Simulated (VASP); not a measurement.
# AlN in VASP: further runs

AlN is run at these levels: PBE+D3(BJ); tasks: single point.

All numbers are computed with VASP 6.6.1; they aren't measurements. Logs are shortened: lines on timing, memory, paths and dates and some standing lists are left out, and cuts for length are marked.

## 1. The cell of the first run

The cell holds a slab with vacuum, 4 atoms: a = 3.121 Å, b = 3.121 Å, c = 17.500 Å, α = 90.00°, β = 90.00°, γ = 120.00°.

## 2. Single point, PBE+D3(BJ) (layers slid over each other)

INCAR reads:

```
SYSTEM = AlN
  ALGO = Normal
  DIPOL = 0.5 0.5 0.372
  EDIFF = 1E-6
  ENCUT = 520
  GGA = PE
  GGA_COMPAT = .False.
  IDIPOL = 3
  ISIF = 2
  ISMEAR = 0
  IVDW = 12
  LASPH = .True.
  LCHARG = .False.
  LDIPOL = .True.
  LREAL = .False.
  LWAVE = .False.
  NBANDS = 16
  NELM = 120
  NELMDL = -8
  PREC = Accurate
  SIGMA = 0.05
```

KPOINTS reads:

```
k-points
0
Gamma
  9 9 1
  0 0 0
```

POSCAR reads:

```
AlN
1.0
    3.1210849907      0.0000000000      0.0000000000
   -1.5605424954      2.7029388893      0.0000000000
    0.0000000000      0.0000000000     17.5000000000
Al N
2 2
Direct
    0.3333333333      0.6666666667      0.2571428571
    0.5555555556      0.4444444444      0.4868571429
    0.6666666667      0.3333333333      0.2571428571
    0.2222222222      0.7777777778      0.4868571429
```

Potentials or basis: VASP PAW PBE potentials, release 64 (Al, N).

Run with:

```console
> cat potpaw_PBE.64/Al/POTCAR potpaw_PBE.64/N/POTCAR > POTCAR
> mpirun -np 1 vasp_std > vasp.out
```

OUTCAR:

```text
SYSTEM = AlN
   EDIFF = 1E-6
   ENCUT = 520
   GGA = PE
   ISIF = 2
   ISMEAR = 0
   IVDW = 12
   LASPH = .True.
   LREAL = .False.
   NELM = 120
   NELMDL = -8
   PREC = Accurate
 IVDW          = 12

 ion  position               nearest neighbor table
   1  0.333  0.667  0.257-   3 1.80   3 1.80   3 1.80
   2  0.556  0.444  0.487-   4 1.80   4 1.80   4 1.80
   3  0.667  0.333  0.257-   1 1.80   1 1.80   1 1.80
   4  0.222  0.778  0.487-   2 1.80   2 1.80   2 1.80

  LATTYP: Found a hexagonal cell.
 ALAT       =     3.1210849907
 C/A-ratio  =     5.6070244970

  Lattice vectors:

 A1 = (   3.1210849907,   0.0000000000,   0.0000000000)
 A2 = (  -1.5605424954,   2.7029388893,   0.0000000000)
 A3 = (   0.0000000000,   0.0000000000,  17.5000000000)

Analysis of symmetry for initial positions (statically):
=====================================================================
 Subroutine PRICEL returns:
 Original cell was already a primitive cell.

 Routine SETGRP: Setting up the symmetry group for a
 hexagonal supercell.

 Subroutine GETGRP returns: Found  4 space group operations
 (whereof  2 operations were pure point group operations)
 out of a pool of 24 trial point group operations.

The static configuration has the point symmetry C_1h.
 The point group associated with its full space group is C_2h.

Analysis of symmetry for dynamics (positions and initial velocities):
=====================================================================
 Subroutine PRICEL returns:
 Original cell was already a primitive cell.

 Routine SETGRP: Setting up the symmetry group for a
 hexagonal supercell.

 Subroutine GETGRP returns: Found  4 space group operations
 (whereof  2 operations were pure point group operations)
 out of a pool of 24 trial point group operations.

The dynamic configuration has the point symmetry C_1h.
 The point group associated with its full space group is C_2h.

 Subroutine INISYM returns: Found  4 space group operations
 (whereof  2 operations are pure point group operations),
 and found     1 'primitive' translations

----------------------------------------------------------------------------------------

                                     Primitive cell

  volume of cell :     147.6318

  direct lattice vectors                    reciprocal lattice vectors
     3.121084991  0.000000000  0.000000000     0.320401400  0.184983834  0.000000000
    -1.560542495  2.702938889  0.000000000     0.000000000  0.369967669  0.000000000
     0.000000000  0.000000000 17.500000000     0.000000000  0.000000000  0.057142857

  length of vectors
     3.121084991  3.121084991 17.500000000     0.369967669  0.369967669  0.057142857

  position of ions in fractional coordinates (direct lattice)
     0.333333333  0.666666667  0.257142857
     0.555555556  0.444444444  0.486857143
     0.666666667  0.333333333  0.257142857
     0.222222222  0.777777778  0.486857143

  ion indices of the primitive-cell ions
   primitive index   ion index
                 1           1
                 2           2
                 3           3
                 4           4

----------------------------------------------------------------------------------------

 KPOINTS: k-points

Automatic generation of k-mesh.
 Grid dimensions read from file:
 generate k-points for:    9    9    1

 Generating k-lattice:

  Cartesian coordinates                     Fractional coordinates (reciprocal lattice)
     0.035600156  0.020553759  0.000000000     0.111111111  0.000000000  0.000000000
     0.000000000  0.041107519  0.000000000     0.000000000  0.111111111  0.000000000
     0.000000000  0.000000000  0.057142857     0.000000000  0.000000000  1.000000000

  Length of vectors
     0.041107519  0.041107519  0.057142857

  Shift w.r.t. Gamma in fractional coordinates (k-lattice)
     0.000000000  0.000000000  0.000000000

 Subroutine IBZKPT returns following result:
 ===========================================

 Found     25 irreducible k-points:

 Following reciprocal coordinates:
            Coordinates               Weight
  0.000000  0.000000  0.000000      1.000000
  0.111111 -0.000000  0.000000      4.000000
 -0.111111  0.111111  0.000000      2.000000
  0.222222  0.000000  0.000000      4.000000
 -0.222222  0.222222  0.000000      2.000000
  0.333333  0.000000  0.000000      4.000000
[... 16 lines left out ...]
 -0.222222 -0.444444  0.000000      4.000000
  0.444444  0.333333  0.000000      4.000000
   k-points           NKPTS =     25   k-points in BZ     NKDIM =     25   number of bands    NBANDS=     16
   number of dos      NEDOS =    301   number of ions     NIONS =      4
   total plane-waves  NPLWV =  80640
   dimension x,y,z NGX =    24 NGY =   24 NGZ =  140
   dimension x,y,z NGXF=    48 NGYF=   48 NGZF=  280
   ions per type =               2   2
   NGX,Y,Z   is equivalent  to a cutoff of  12.78, 12.78, 13.30 a.u.
   NGXF,Y,Z  is equivalent  to a cutoff of  25.57, 25.57, 26.60 a.u.
 SYSTEM =  AlN
   PREC   = accura    normal or accurate (medium, high low for compatibility)
   ISTART =      0    job   : 0-new  1-cont  2-samecut
   ICHARG =      2    charge: 1-file 2-atom 10-const
   ISPIN  =      1    spin polarized calculation?
   LNONCOLLINEAR =      F non collinear calculations
   LSORBIT =      F    spin-orbit coupling
   LASPH  =      T    aspherical Exc in radial PAW
   ENCUT  =  520.0 eV  38.22 Ry    6.18 a.u.   5.80  5.80 32.54*2*pi/ulx,y,z
   NELM   =    120;   NELMIN=  2; NELMDL= -8     # of ELM steps
   EDIFF  = 0.1E-05   stopping-criterion for ELM
   LREAL  =      F    real-space projection
   EDIFFG = 0.1E-04   stopping-criterion for IOM
   NSW    =      0    number of steps for IOM
   IBRION =     -1    ionic relax: 0-MD 1-quasi-New 2-CG
   NFREE  =      0    steps in history (QN), initial steepest desc. (CG)
   ISIF   =      2    stress and relaxation
   ISYM   =      2    0-nonsym 1-usesym 2-fastsym
   POTIM  = 0.5000    time-step for ionic-motion
   TEBEG  =    0.0;   TEEND  =   0.0 temperature during run
   PSTRESS=    0.0 pullay stress
   NELECT =      16.0000    total number of electrons
   NUPDOWN=      -1.0000    fix difference up-down
   EMIN   =  10.00;   EMAX   =-10.00  energy-range for DOS
   EFERMI =   0.00;   METHOD = LEGACY
   ISMEAR =     0;   SIGMA  =   0.05  broadening in eV -4-tet -1-fermi 0-gaus
   EFERMI_NEDOS =   21; number of points for ismear=-14 and -15
   IALGO  =     38    algorithm
   IMIX   =      4    mixing-type and parameters
     AMIX     =   0.40;   BMIX     =  1.00
     AMIX_MAG =   1.60;   BMIX_MAG =  1.00
  volume/ion in A,a.u.               =      36.91       249.07
  Fermi-wavevector in a.u.,A,eV,Ry     =   0.780527  1.474983  8.288984  0.609223
  Thomas-Fermi vector in A             =   1.883857
   LORBIT       =      0    0 simple, 1 ext, 2 COOP (PROOUT), +10 PAW based schemes
   GGA     = PE    functional components
   LHFCALC =     F    Hartree Fock is set to
   AEXX    =    0.0000 exact exchange contribution
   IVDW    =    12    specifies the selected vdW correction
   LEPSILON=     F    determine dielectric tensor
   LRPA    =     F    only Hartree local field effects (RPA)
 non-spin polarized calculation
 Gauss-broadening in eV      SIGMA  =   0.05
  energy-cutoff  :      520.00
  volume of cell :      147.63
 maximum number of plane-waves:      4006
   NGX = 11   NGY = 11   NGZ = 65

 dipolmoment           0.000000      0.000000      0.000046 electrons x Angstroem

 number of electron      15.9999999 magnetization

 dipolmoment           0.000000      0.000000     -0.000000 electrons x Angstroem

 Free energy of the ion-electron system (eV)
  ---------------------------------------------------
  ext. energy  EPLUGINS =         0.00000000
  ---------------------------------------------------
  free energy    TOTEN  =       -27.77208342 eV

  energy without entropy =      -27.77208342  energy(sigma->0) =      -27.77208342

 E-fermi :  -1.8380     XC(G=0):  -4.2974

 val. band max:       -2.0754253215   @ k =   0.3333   0.3333   0.0000
 cond. band min:       0.4432973263   @ k =   0.0000   0.0000   0.0000
 fundamental gap:      2.5187226479
 Fermi energy:        -1.8379777699

 k-point     1 :       0.0000    0.0000    0.0000
  band No.  band energies     occupation
      1     -15.8271      2.00000
      2     -15.7736      2.00000
      3      -4.7575      2.00000
      4      -4.0042      2.00000
      5      -2.8161      2.00000
      6      -2.8127      2.00000
[... 8 lines left out ...]
     15       6.0346      0.00000
     16       8.1289      0.00000

 k-point     2 :       0.1111   -0.0000    0.0000
  band No.  band energies     occupation
      1     -15.6940      2.00000
      2     -15.6427      2.00000
      3      -4.5825      2.00000
      4      -3.8621      2.00000
      5      -3.4580      2.00000
      6      -3.4240      2.00000
[... 8 lines left out ...]
     15       6.2044      0.00000
     16       8.2225      0.00000

 k-point     3 :      -0.1111    0.1111    0.0000
  band No.  band energies     occupation
      1     -15.6941      2.00000
      2     -15.6425      2.00000
      3      -4.5824      2.00000
      4      -3.8598      2.00000
      5      -3.4709      2.00000
      6      -3.4174      2.00000
[... 8 lines left out ...]
     15       6.2073      0.00000
     16       8.2548      0.00000
[... 362 lines left out ...]
 k-point    23 :      -0.2222   -0.4444    0.0000
  band No.  band energies     occupation
      1     -14.3204      2.00000
      2     -14.3076      2.00000
      3      -6.3992      2.00000
      4      -6.3790      2.00000
      5      -4.8829      2.00000
      6      -4.8553      2.00000
[... 8 lines left out ...]
     15       6.7944      0.00000
     16       7.9805      0.00000

 k-point    24 :       0.4444    0.3333    0.0000
  band No.  band energies     occupation
      1     -14.3235      2.00000
      2     -14.3040      2.00000
      3      -6.4323      2.00000
      4      -6.3490      2.00000
      5      -4.8796      2.00000
      6      -4.8565      2.00000
[... 8 lines left out ...]
     15       6.8756      0.00000
     16       7.9002      0.00000

 [... further k-points ...]

------------------------ aborting loop because EDIFF is reached ----------------------------------------

 vacuum level on the upper side and lower side of the slab       (xc-potential included)        -0.158        -0.159

 Edisp (eV)   -0.49188

 E8    (eV) :    -0.1966

  FORCE on cell =-STRESS in cart. coord.  units (eV):
  Direction    XX          YY          ZZ          XY          YZ          ZX
  --------------------------------------------------------------------------------------
  -------------------------------------------------------------------------------------
  Total      -0.07454    -0.02127    -0.59922     0.04614    -0.07860     0.13614
  in kB      -0.80892    -0.23078    -6.50299     0.50068    -0.85302     1.47748
  external pressure =       -2.51 kB  Pullay stress =        0.00 kB

 VOLUME and BASIS-vectors are now :
 -----------------------------------------------------------------------------
  energy-cutoff  :      520.00
  volume of cell :      147.63
      direct lattice vectors                 reciprocal lattice vectors
     3.121084991  0.000000000  0.000000000     0.320401400  0.184983834  0.000000000
    -1.560542495  2.702938889  0.000000000     0.000000000  0.369967669  0.000000000
     0.000000000  0.000000000 17.500000000     0.000000000  0.000000000  0.057142857

 POSITION                                       TOTAL-FORCE (eV/Angst)
 -----------------------------------------------------------------------------------
     -0.00000      1.80196      4.50000        -0.017237      0.009952      0.145195
      1.04036      1.20131      8.52000         0.017237     -0.009952     -0.145195
      1.56054      0.90098      4.50000        -0.016697      0.009640     -0.003908
     -0.52018      2.10229      8.52000         0.016697     -0.009640      0.003908
 -----------------------------------------------------------------------------------
    total drift:                               -0.000001      0.000000     -0.000014

  FREE ENERGIE OF THE ION-ELECTRON SYSTEM (eV)
  ---------------------------------------------------
  free  energy   TOTEN  =       -28.2639603717 eV

  energy  without entropy=      -28.2639603717  energy(sigma->0) =      -28.26396037

 vacuum level on the upper side and lower side of the slab         3.092         3.091
```

Wall time 56 s (1 thread of Intel Xeon 8481C, shared host); peak memory 0.29 GiB.

What came out:

* Free energy: -28.2640 eV
* Largest force: 0.147 eV/Å
* Band gap on the k mesh: 2.52 eV (least direct gap 3.25 eV)
* Dispersion energy per atom: -0.123 eV

Forces on the atoms (eV/Å):
```
Al  -0.017  0.010  0.145
Al   0.017 -0.010 -0.145
N   -0.017  0.010 -0.004
N    0.017 -0.010  0.004
```

Caveat: the cell differs from its parent crystal (layers slid over each other).

(Continued in part 2 of 2.)
